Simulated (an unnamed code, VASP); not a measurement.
**KBiAu: VASP beside the unnamed code**

The input INCAR:

```
SYSTEM = KBiAu
  PREC = Accurate
  ENCUT = 500
  EDIFF = 1E-6
  ISMEAR = -5
  SIGMA = 0.1
  LREAL = .False.
  LASPH = .True.
  NELM = 120
  ALGO = Normal
  ISIF = 2
  LWAVE = .False.
  LCHARG = .False.
  GGA = PE
  NBANDS = 44
  GGA_COMPAT = .False.
```

KPOINTS

```
Automatic mesh
0
Gamma
  4 4 2
  0 0 0
```

POSCAR

```
KBiAu
1.0
    2.4035130000      4.1630060000      0.0000000000
   -2.4035130000      4.1630060000      0.0000000000
    0.0000000000      0.0000000000      9.0916340000
Bi Au K
2 2 2
Direct
    0.3333000000      0.3334000000      0.7500000000
    0.6666000000      0.6667000000      0.2500000000
    0.0000000000      0.0000000000      0.0000000000
    0.0000000000      0.0000000000      0.5000000000
    0.3333000000      0.3334000000      0.2500000000
    0.6666000000      0.6667000000      0.7500000000
```

Input for the unnamed code:

```yaml
crystal:
  lattice:
    - [2.403513, 4.163006, 0.0]
    - [-2.403513, 4.163006, 0.0]
    - [0.0, 0.0, 9.091634]
  atoms:
    - { symbol: Bi, position: [0.3333, 0.3334, 0.75] }
    - { symbol: Bi, position: [0.6666, 0.6667, 0.25] }
    - { symbol: Au, position: [0.0, 0.0, 0.0] }
    - { symbol: Au, position: [0.0, 0.0, 0.5] }
    - { symbol: K, position: [0.3333, 0.3334, 0.25] }
    - { symbol: K, position: [0.6666, 0.6667, 0.75] }
  symmetry: { tolerance: 0.0003 }
kpoints:
  mp_grid: { grid: [4, 4, 2], shift: [0, 0, 0] }
magnetization:
  spin_polarized: false
scf:
  occupations: { method: tetrahedron }
hamiltonian:
  pseudopotentials: { kind: paw }
  xc: pbe
basis:
  ecutwfc: 420
output:
  forces: true
  stress: true
  eigenvalues: true
```

Alike in both runs: task single point; functional PBE; k mesh 4 × 4 × 2; occupations tetrahedron; no spin polarisation.

```csv
,VASP,unnamed code
version,VASP 6.6.1,unnamed code
potentials or method,"VASP PAW PBE potentials, release 64 (Bi_d, Au, K_sv)",PAW plane waves
plane-wave cutoff (eV),500,420
valence electrons in the cell,70,86
```

|  | VASP | unnamed code | unnamed code less VASP |
| --- | --- | --- | --- |
| gap on the k mesh at the Fermi level (eV) | none | none | - |
| pressure (GPa) | 5.1 | 4.9 | -0.18 |
| traceless stress, the component that is largest in VASP (GPa) | -13.61 | -13.42 | +0.190 |
| rms of the force components (eV/Å) | 0.003 | 0.000 | -0.0031 |

Atom by atom the forces differ by 0.003 eV/Å (rms over components). A gap of «none» marks a metal or a gap that the smearing closes. VASP's potentials hold 70 valence electrons a cell and the unnamed code's 86, so a difference there can come from the potentials and not from the codes. The unnamed code's warnings: band table not solved further, structure snapped to symmetry, tetrahedron derivatives may miss energy slope.

The k mesh is coarse, so the values compare programs but aren't converged. Spin-orbit coupling is off throughout.

How long it took:

- unnamed code: 5.1 s of wall time on 1 thread of an Arm Neoverse V1, started by `dft run input.yaml --threads 1 --pin off --max-ram 2560MiB --backend cpu --events-out ev --progress --plain --runs-dir out`.

Each time is that of a single run on a shared host, so it is rough. A run may also have computed things that aren't shown. The unnamed code was a development build.
